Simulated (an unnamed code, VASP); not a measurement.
Two plane-wave programs on CaO

POSCAR

```
CaO
1.0
    0.0000000000      2.3975473881      2.3975473881
    2.3975473881      0.0000000000      2.3975473881
    2.3975473881      2.3975473881      0.0000000000
Ca O
1 1
Direct
    0.0000000000      0.0000000000      0.0000000000
    0.5000000000      0.5000000000      0.5000000000
```

The input INCAR.step1:

```
SYSTEM = CaO
PREC     = Accurate       ! precision mode
ENCUT    = 520            ! plane-wave cutoff, eV
EDIFF    = 1E-5           ! SCF threshold, eV
ISMEAR   = 0              ! smearing method
SIGMA    = 0.01           ! smearing width, eV
LREAL    = .False.        ! projectors in reciprocal space
LASPH    = .True.         ! aspherical terms in the spheres
NELM     = 100            ! most SCF steps
ALGO     = Normal         ! electronic algorithm
ISIF     = 2              ! what is computed and relaxed
LWAVE    = .True.         ! write WAVECAR
LCHARG   = .False.        ! write CHGCAR
NBANDS   = 15             ! bands
GGA      = PE             ! functional
```

Contents of INCAR.step2:

```
SYSTEM = CaO
PREC     = Accurate       ! precision mode
ENCUT    = 520            ! plane-wave cutoff, eV
EDIFF    = 1E-6           ! SCF threshold, eV
ISMEAR   = 0              ! smearing method
SIGMA    = 0.01           ! smearing width, eV
LREAL    = .False.        ! projectors in reciprocal space
LASPH    = .True.         ! aspherical terms in the spheres
NELM     = 100            ! most SCF steps
ALGO     = Normal         ! electronic algorithm
ISIF     = 2              ! what is computed and relaxed
LWAVE    = .False.        ! write WAVECAR
LCHARG   = .False.        ! write CHGCAR
GGA      = PE             ! functional
LHFCALC  = .True.         ! exact exchange
AEXX     = 1.0            ! exact-exchange fraction
ALDAC    = 0.0          
AGGAC    = 0.0          
PRECFOCK = Normal       
NBANDS   = 15             ! bands
ISTART   = 1
```

KPOINTS

```
Automatic mesh
0
Gamma
  6 6 6
  0 0 0
```

Input for the unnamed code:

```yaml
crystal:
  lattice:
    - [0.0, 2.3975473881, 2.3975473881]
    - [2.3975473881, 0.0, 2.3975473881]
    - [2.3975473881, 2.3975473881, 0.0]
  atoms:
    - { symbol: Ca, position: [0.0, 0.0, 0.0] }
    - { symbol: O, position: [0.5, 0.5, 0.5] }
kpoints:
  mp_grid: { grid: [6, 6, 6] }
  band_path:
    path:
      - [0.0, 0.0, 0.0]
      - [0.5, 0.0, 0.5]
      - [0.625, 0.25, 0.625]
      - [0.375, 0.375, 0.75]
      - [0.5, 0.5, 0.5]
      - [0.5, 0.25, 0.75]
    npoints: 1
hamiltonian:
  xc: hf
scf:
  occupations: { method: fixed }
  n_extra_bands: 4
output:
  forces: true
  stress: true
  eigenvalues: true
```

Alike in both runs: task single point; functional HF; k mesh 6 × 6 × 6; no spin polarisation.

|  | VASP | unnamed code |
| --- | --- | --- |
| version | VASP 6.6.1 | unnamed code |
| potentials or method | VASP PAW PBE potentials, release 64 (Ca_sv, O) | plane waves, PAW |
| plane-wave cutoff (eV) | 520 | 420 |
| occupations | gaussian, width 0.01 eV | fixed |
| valence electrons in the cell | 16 | 16 |

VASP gave:

* gap on the k mesh at the Fermi level (eV): 14.00
* pressure (GPa): 5.9

Which values does the unnamed code return?

gap on the k mesh at the Fermi level (eV): 13.98; pressure (GPa): 4.9.

VASP's potentials were made for PBE, not for HF. The unnamed code's warnings: stress exchange threshold loose, stress scf threshold loose.

Run times:

|  | unnamed code | VASP |
| --- | --- | --- |
| wall time | 23 s | not given |
| run on | 1 thread | 1 core |
| processor | Intel Xeon 6975P-C (Granite Rapids) | AMD EPYC 7R13 (Zen 3) |
| launch command | `dft run input.yaml --threads 1 --pin off --max-ram 2304MiB --backend cpu --events-out ev --progress --plain --runs-dir out` | `mpirun -np 1 vasp_std > vasp.out` |

Each run was timed once on a shared host, so it is rough. A time includes anything else that the run computed. The unnamed code was a development build.
